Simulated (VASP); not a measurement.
Crystal: B.

```xyz
8
Lattice="2.4067 1.2852 2.6661 -2.4374 1.3098 2.6810 0.0060 -2.7303 2.7445" Properties=species:S:1:pos:R:3 pbc="T T T"
B     0.1192    0.1945    2.0418
B     0.0208   -1.4208    3.5393
B    -1.3308    0.7326    3.2685
B    -1.3488   -0.9462    4.6348
B     1.4763    0.6009    3.2208
B     1.0317   -0.7321    4.8565
B    -0.0181    1.2842    4.6738
B    -0.0491   -0.2547    6.1312
```

* Program: VASP 6.6.1
* Task: relaxation of cell and atoms
* Functional: PBEsol
* Potentials or basis: VASP PAW PBE potentials, release 64 (B_h)
* Cutoff: 1230 eV
* k mesh: 6 × 6 × 6
* Occupations: gaussian, width 0.1 eV
* Spin: no spin polarisation

At the start: pressure -0.0 GPa; volume 6.58 Å³/atom.

How do energy, volume and symmetry change on relaxing?

Over 79 steps the energy falls by 914.3 meV/atom and the volume is 6.64 Å³/atom (+1.0 %); space group P1 (No. 1, to 0.1 Å) before, C2/c (No. 15, to 0.1 Å).

Step by step:
```csv
step,energy change (eV),largest force (eV/Å),pressure (GPa),volume (Å³)
1,0.0000,3.1168,-0.01,52.61
3,-1.0006,0.8550,-10.80,52.57
5,-1.1317,0.9355,7.67,49.02
7,-1.2690,0.6630,1.28,49.87
9,-1.3694,0.9515,0.35,49.81
11,-1.5489,1.1409,-4.29,50.23
13,-1.7233,1.0309,0.57,49.26
15,-1.9217,0.6764,4.96,49.15
17,-2.0460,0.8729,-0.49,51.19
19,-2.2371,0.9795,0.29,52.60
21,-2.5820,1.1465,2.68,54.04
23,-2.7875,1.5314,6.64,55.67
25,-3.0021,1.5234,2.92,57.61
27,-3.0245,1.9905,1.06,58.47
29,-3.5107,1.2407,-6.47,60.18
31,-3.6669,1.4766,-12.51,61.80
33,-4.1929,1.3394,-1.48,59.60
35,-4.4192,1.2614,0.09,58.81
37,-4.6673,1.5255,0.38,57.67
39,-4.8044,0.9651,-1.49,57.32
41,-4.9845,1.2209,0.12,56.44
43,-5.3401,3.0708,3.27,55.24
45,-5.5185,3.0847,2.75,55.05
47,-5.8067,2.2911,1.40,54.80
49,-5.6892,5.6399,2.64,55.22
51,-6.3958,1.6885,-0.77,54.97
53,-6.7805,1.2186,-0.12,54.90
55,-7.0370,0.7057,-1.61,54.87
57,-7.1576,0.6247,-2.20,54.30
59,-7.2582,0.5176,-0.15,53.18
61,-7.2892,0.2852,0.26,52.93
63,-7.3005,0.1625,0.21,52.94
65,-7.3069,0.1135,0.13,53.05
67,-7.3103,0.0821,-0.04,53.17
69,-7.3121,0.0604,-0.23,53.20
71,-7.3134,0.0710,0.10,53.10
73,-7.3140,0.0316,0.19,53.09
75,-7.3144,0.0269,-0.09,53.15
77,-7.3145,0.0224,-0.01,53.15
79,-7.3145,0.0126,0.02,53.14
```

Final structure:
```
CELL_PARAMETERS angstrom
2.71233 1.61525 3.13235
-2.76792 1.53644 3.19231
-0.09118 -1.84450 2.45534
ATOMIC_POSITIONS crystal
B 0.32366 0.35824 0.10925
B 0.17633 0.14180 0.89080
B 0.44898 0.73396 0.98069
B 0.05103 0.76604 0.01921
B 0.55108 0.26602 0.51925
B 0.94894 0.23393 0.48066
B 0.67629 0.64178 0.39081
B 0.82368 0.85823 0.60933
```

Caveat: a cell axis changed by over 15 % at a fixed basis, so the end point is rough; the PAW data sets were made with another functional, which shifts forces and pressure a little.

The PBEsol cell relaxation behind this (8 atoms in its input) needed 2.2 h (wall time) on one MPI rank of Intel Xeon 6975P-C (Granite Rapids). Launch command: `mpirun -np 1 vasp_std > vasp.out`. The host was shared with other jobs.
